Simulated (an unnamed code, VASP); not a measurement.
## Ce2TeN2 in VASP and in the unnamed code

```
CELL_PARAMETERS angstrom
0.00000 4.08556 0.00000
4.08556 0.00000 0.00000
2.04278 2.04278 -6.47962
ATOMIC_POSITIONS crystal
Te 0.00000 0.00000 0.00000
Ce 0.34138 0.34138 0.31724
Ce 0.65862 0.65862 0.68276
N 0.25000 0.75000 0.50000
N 0.75000 0.25000 0.50000
```

Alike in both runs: task single point; functional PBEsol; k mesh 6 × 6 × 6; no spin polarisation.

|  | VASP | unnamed code |
| --- | --- | --- |
| version | VASP 6.6.1 | unnamed code |
| potentials or method | VASP PAW PBE potentials, release 64 (Te, Ce, N), cutoff 600 eV | PAW plane waves |
| occupations | fermi-dirac, width 0.1 eV | fermi-dirac |
| valence electrons in the cell | 40 | 50 |

```csv
,VASP,unnamed code,unnamed code less VASP
pressure (GPa),-11.1,-11.0,+0.07
"traceless stress, the component that is largest in VASP (GPa)",1.52,1.54,+0.026
rms of the force components (eV/Å),0.797,0.801,+0.0042
```

VASP's potentials were made for PBE, not for PBEsol. Atom by atom the forces differ by 0.004 eV/Å (rms over components). VASP's potentials hold 40 valence electrons a cell and the unnamed code's 50, so a difference there can come from the potentials and not from the codes.

Spin-orbit coupling is off throughout.
